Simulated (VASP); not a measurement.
Set up this calculation in VASP 6.6.1, as the native input.

```yaml
Task: single point
Functional: PBE
Dispersion: D4
Potentials_or_basis: VASP PAW PBE potentials, release 64 (Se, Sn_d, Zr_sv)
Cutoff: 400 eV
k_mesh: 12 × 12 × 1
Occupations: gaussian, width 0.04 eV
Spin: no spin polarisation
Dipole_correction: yes
Further_INCAR_settings: ALGO = Normal; EDIFF = 1e-06; NBANDS = 34; NELMDL = -8
```

The structure of ZrSnSe4 (an interface model) (r_r2.s) lies in POSCAR:

```
ZrSnSe4
1.0
    3.7916620937      0.0000000000      0.0000000000
   -1.8958310468      3.2836756957      0.0000000000
    0.0000000000      0.0000000000     24.5400000000
Se Sn Zr
4 1 1
Direct
    0.3333333333      0.6666666667      0.2968224428
    0.6666666667      0.3333333333      0.4281011808
    0.6666666667      0.3333333333      0.5737636776
    0.3333333333      0.6666666667      0.7021613044
    0.0000000000      0.0000000000      0.3624245382
    0.0000000000      0.0000000000      0.6379493500
```

The input as run:

INCAR

```
PREC = Accurate
ENCUT = 400
EDIFF = 1E-6
ISMEAR = 0
SIGMA = 0.04
LREAL = False
LASPH = True
NELM = 120
ALGO = Normal
ISIF = 2
LWAVE = False
LCHARG = False
LDIPOL = True
IDIPOL = 3
DIPOL = 0.5 0.5 0.500
GGA = PE
IVDW = 13
NBANDS = 34
GGA_COMPAT = False
NELMDL = -8
```

KPOINTS

```
Automatic mesh
0
Gamma
  12 12 1
```

Potentials or basis: VASP PAW PBE potentials, release 64 (Se, Sn_d, Zr_sv).

Command:

```bash
$ cat potpaw_PBE.64/Se/POTCAR potpaw_PBE.64/Sn_d/POTCAR potpaw_PBE.64/Zr_sv/POTCAR > POTCAR
$ mpirun -np 1 vasp_std > vasp.out
```

It gave:

```json
{"Largest force": "0.017 eV/Å", "Band gap on the k mesh": "0.34 eV, indirect (least direct gap 1.07 eV)", "Dispersion energy per atom": "-0.290 eV"}
```

Caveat: spin-orbit coupling is left out, which moves the levels of the heavy elements.

It took 2.1 min on 1 thread of Intel(R) Xeon(R) 6975P-C (Granite Rapids), on a shared host, peak memory 0.42 GiB.
